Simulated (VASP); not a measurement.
Crystal: SrSb2H.

```
Sr Sb H
1.0
     3.31849    0.00000    0.00000
     0.00000    4.91736    0.00000
     0.00000    0.00000    6.06019
Sr Sb H
1 2 1
Direct
  0.50000 0.00000 0.00000
  0.50000 0.50000 0.50000
  0.50000 0.50000 0.00000
  0.00000 0.50000 0.00000
```

The cell was generated, and may not be a known phase.

| Quantity | Value |
| --- | --- |
| Program | VASP 6.6.1 |
| Task | relaxation of cell and atoms |
| Functional | PBE |
| Potentials or basis | VASP PAW PBE potentials, release 64 (Sr_sv, Sb, H) |
| Cutoff | 600 eV |
| k mesh | 6 × 4 × 4 |
| Occupations | gaussian, width 0.1 eV |
| Spin | no spin polarisation |

At the start: pressure 28.4 GPa; volume 24.72 Å³/atom.

Task: How do energy, volume and symmetry change on relaxing?

Result: Over 12 steps the energy falls by 1235.9 meV/atom and the volume is 37.49 Å³/atom (+51.6 %); space group Pmmm (No. 47, to 0.1 Å) before and after.

Step by step:
```csv
step,energy change (eV),largest force (eV/Å),pressure (GPa),volume (Å³)
1,0.0000,0.0000,28.43,98.89
2,-4.7093,0.0000,-2.01,169.90
3,-4.8980,0.0000,1.30,142.78
4,-4.9256,0.0000,-0.15,151.00
5,-4.9281,0.0000,0.14,149.02
6,-4.9272,0.0000,0.33,147.93
7,-4.9378,0.0000,0.13,148.98
8,-4.9418,0.0000,-0.02,149.92
9,-4.9417,0.0000,-0.28,151.75
10,-4.9426,0.0000,-0.17,150.98
11,-4.9426,0.0000,-0.13,150.66
12,-4.9437,0.0000,-0.02,149.95
```

Final structure:
```
Sr Sb H
1.0
     3.83493    0.00000    0.00000
     0.00000    6.45654    0.00000
     0.00000    0.00000    6.05614
Sr Sb H
1 2 1
Cartesian
  1.9175 0.0000 0.0000
  1.9175 3.2283 3.0281
  1.9175 3.2283 0.0000
  0.0000 3.2283 0.0000
```

Caveat: the volume moved by over 15 % at a fixed basis, so the end points are rough; an odd number of electrons without spin polarisation forces a metal; a magnetic or distorted state may lie lower.

The PBE cell relaxation behind this (4 atoms in its input) needed 13 min (wall time) on one MPI rank of Intel Xeon 8259CL. Command: `mpirun -np 1 vasp_std > vasp.out`. The host was shared, so the time is rough.
